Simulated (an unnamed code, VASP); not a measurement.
**ZnAu2S4: VASP beside the unnamed code**

```xyz
7
Lattice="-2.3760 2.3760 6.9780 2.3760 -2.3760 6.9780 2.3760 2.3760 -6.9780" Properties=species:S:1:pos:R:3 pbc="T T T"
Zn    0.0000    0.0000    0.0000
S     0.0000    0.0000   11.5560
S     2.3760    0.0000    0.0000
S     0.0000    2.3760    0.0000
S     0.0000    0.0000    2.4000
Au    0.0000    0.0000    4.7280
Au    0.0000    0.0000    9.2280
```

Alike in both runs: task single point; functional PBE; k mesh 6 × 6 × 6; occupations gaussian, width 0.1 eV; no spin polarisation.

|  | VASP | unnamed code |
| --- | --- | --- |
| version | VASP 6.6.1 | unnamed code |
| potentials or method | VASP PAW PBE potentials, release 64 (Zn, S, Au) | scalar-relativistic, plane waves, PAW |
| plane-wave cutoff (eV) | 520 | 420 |
| valence electrons in the cell | 58 | 74 |

The unnamed code gave:

```
gap on the k mesh at the Fermi level (eV)                     : none
pressure (GPa)                                                : -3.4
traceless stress, the component that is largest in VASP (GPa) : -0.38
rms of the force components (eV/Å)                            : 0.358
```

Task: Which values does VASP return?

Result: gap on the k mesh at the Fermi level (eV): none; pressure (GPa): -3.4; traceless stress, the component that is largest in VASP (GPa): -0.42; rms of the force components (eV/Å): 0.364.

Atom by atom the forces differ by 0.008 eV/Å (rms over components). A gap of «none» marks a metal or a gap that the smearing closes. VASP's potentials hold 58 valence electrons a cell and the unnamed code's 74, so a difference there can come from the potentials and not from the codes.

Spin-orbit coupling is off throughout.

Time and hardware:

|  | VASP | unnamed code |
| --- | --- | --- |
| wall time | not given | 11 s |
| run on | 1 core | 1 thread |
| processor | Intel Xeon 8259CL | Intel Xeon Platinum 8488C (Sapphire Rapids) |
| launch command | `mpirun -np 1 vasp_std > vasp.out` | `dft run input.yaml --threads 1 --pin off --max-ram 2560MiB --backend cpu --events-out ev --progress --plain --runs-dir out` |

Each time is that of a single run on a host shared with other jobs, which can slow it. A run may also have computed things that aren't shown. The unnamed code was a development build.
